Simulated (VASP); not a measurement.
Write the native input for VASP 6.6.1 that does the following.

| Item | Value |
| --- | --- |
| Task | single point |
| Functional | PBE |
| Potentials or basis | VASP PAW PBE potentials, release 64 (Hf_pv, In_d, Si, O) |
| Cutoff | 520 eV |
| k mesh | 4 × 4 × 2 |
| Occupations | fermi-dirac, width 0.05 eV |
| Spin | no spin polarisation |
| Dipole correction | no |
| Further INCAR settings | ALGO = Normal; EDIFF = 1e-06; NBANDS = 63 |

The structure of HfIn4SiO6 lies in POSCAR:

```
HfIn4SiO6
1.0
    5.2774308968      0.0000028868      0.0000000000
   -2.6387179484      4.5703877800      0.0000000000
    0.0000000000      0.0000000000     10.5590500000
Hf In Si O
1 4 1 6
Direct
    0.6666666667      0.3333333333      0.0000000000
    0.0000000000      0.0000000000      0.3044600000
    0.0000000000      0.0000000000      0.6955400000
    0.3333333333      0.6666666667      0.7891900000
    0.3333333333      0.6666666667      0.2108100000
    0.0000000000      0.0000000000      0.0000000000
    0.9730000000      0.7049600000      0.8997200000
    0.2950400000      0.0270000000      0.1002800000
    0.2950400000      0.2680400000      0.8997200000
    0.7319600000      0.7049600000      0.1002800000
    0.7319600000      0.0270000000      0.8997200000
    0.9730000000      0.2680400000      0.1002800000
```

One way to write it, as run:

INCAR

```
SYSTEM = HfIn4SiO6
PREC = Accurate
ENCUT = 520
EDIFF = 1E-6
ISMEAR = -1
SIGMA = 0.05
LREAL = .FALSE.
LASPH = .TRUE.
NELM = 100
ALGO = Normal
ISIF = 2
LWAVE = .FALSE.
LCHARG = .FALSE.
GGA = PE
NBANDS = 63
```

KPOINTS

```
regular mesh
0
G
  4 4 2
  0 0 0
```

Potentials or basis: VASP PAW PBE potentials, release 64 (Hf_pv, In_d, Si, O).

Run with:

```bash
$ cat potpaw_PBE.64/Hf_pv/POTCAR potpaw_PBE.64/In_d/POTCAR potpaw_PBE.64/Si/POTCAR potpaw_PBE.64/O/POTCAR > POTCAR
$ mpirun -np 1 vasp_std > vasp.out
```

Results of the run:

* Pressure: -0.3 GPa
* Largest force: 0.146 eV/Å
* Band gap on the k mesh: 0.35 eV (least direct gap 1.69 eV)

Caveat: semilocal functionals underestimate gaps, and a narrow one can read as zero; spin-orbit coupling is left out, which moves the levels of the heavy elements.

Run time: 2.7 min on 1 thread of AMD EPYC 7R13 Processor (Zen 3) (shared host), peak memory 0.39 GiB.
